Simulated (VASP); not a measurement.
Wanted: the native input for a VASP 6.6.1 run.

```yaml
Task: single point
Functional: PBE
Potentials_or_basis: VASP PAW PBE potentials, release 64 (In_d, P)
Cutoff: 400 eV
k_mesh: 9 × 9 × 1
Occupations: gaussian, width 0.02 eV
Spin: no spin polarisation
Dipole_correction: yes
Further_INCAR_settings: ALGO = Normal; EDIFF = 1e-06; NBANDS = 16; NELMDL = -8
```

The structure of InP lies in POSCAR:

```
InP
1.0
    4.4340000000      0.0000000000      0.0000000000
   -2.2170000000      3.8399566404      0.0000000000
    0.0000000000      0.0000000000     28.0000000000
In P
1 1
Direct
    0.3333333333      0.6666666667      0.5076607143
    0.6666666667      0.3333333333      0.4923392857
```

The input as run:

INCAR

```
SYSTEM = InP
PREC = Accurate
ENCUT = 400
EDIFF = 1E-6
ISMEAR = 0
SIGMA = 0.02
LREAL = .FALSE.
LASPH = .TRUE.
NELM = 120
ALGO = Normal
ISIF = 2
LWAVE = .FALSE.
LCHARG = .FALSE.
LDIPOL = .TRUE.
IDIPOL = 3
DIPOL = 0.5 0.5 0.500
GGA = PE
NBANDS = 16
GGA_COMPAT = .FALSE.
NELMDL = -8
```

KPOINTS

```
regular mesh
0
G
  9 9 1
  0 0 0
```

Potentials or basis: VASP PAW PBE potentials, release 64 (In_d, P).

The run is started by

```sh
$ cat potpaw_PBE.64/In_d/POTCAR potpaw_PBE.64/P/POTCAR > POTCAR
$ mpirun -np 1 vasp_std > vasp.out
```

Results of the run:

```json
{
 "Largest force": "0.060 eV/Å",
 "Band gap on the k mesh": "0.14 eV (least direct gap 0.64 eV)"
}
```

Caveat: semilocal functionals underestimate gaps, and a narrow one can read as zero; spin-orbit coupling is left out, which moves the levels of the heavy elements.

Run time: 4.6 min on 1 thread of Intel Xeon 8259CL (shared host), peak memory 0.45 GiB.
